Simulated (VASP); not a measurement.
Crystal: TlGa.

```
Tl Ga
1.0
     3.28816    0.00000    0.00000
    -1.64408    2.84763    0.00000
     0.00000    0.00000    5.47676
Tl Ga
1 1
Cartesian
  0.0000 1.8984 2.7384
  0.0000 0.0000 0.0000
```

The cell was generated, and may not be a known phase.

| Quantity | Value |
| --- | --- |
| Program | VASP 6.6.1 |
| Task | relaxation of cell and atoms |
| Functional | PBE |
| Potentials or basis | VASP PAW PBE potentials, release 64 (Tl_d, Ga_d) |
| Cutoff | 600 eV |
| k mesh | 18 × 18 × 10 |
| Occupations | gaussian, width 0.1 eV |
| Spin | no spin polarisation |

At the start: pressure 0.4 GPa; volume 25.64 Å³/atom.

**Question.** How do energy, volume and symmetry change on relaxing?

**Answer.** Over 6 steps the energy falls by 8.3 meV/atom and the volume is 25.97 Å³/atom (+1.3 %); space group P-6m2 (No. 187, to 0.1 Å) before and after.

The path:
```csv
step,energy change (eV),largest force (eV/Å),pressure (GPa),volume (Å³)
1,0.0000,0.0000,0.42,51.28
2,-0.0066,0.0000,0.07,51.78
3,-0.0130,0.0000,-0.77,53.24
4,-0.0135,0.0000,-0.56,52.93
5,-0.0164,0.0000,-0.21,52.19
6,-0.0167,0.0000,0.00,51.94
```

Final structure:
```cif
data_structure
_symmetry_space_group_name_H-M 'P 1'
_symmetry_Int_Tables_number 1
_cell_length_a 3.3811
_cell_length_b 3.3811
_cell_length_c 5.2460
_cell_angle_alpha 90.000
_cell_angle_beta 90.000
_cell_angle_gamma 120.000
_cell_volume 51.94
loop_
_atom_site_label
_atom_site_type_symbol
_atom_site_fract_x
_atom_site_fract_y
_atom_site_fract_z
_atom_site_occupancy
Tl1 Tl 0.33333 0.66667 0.50000 1
Ga1 Ga 0.00000 0.00000 0.00000 1
```

Time and hardware: the PBE cell relaxation behind this (2 atoms in its input) took 37 min of wall time on one MPI rank of Intel Xeon 8259CL. Command: `mpirun -np 1 vasp_std > vasp.out`. The host was shared with other jobs.
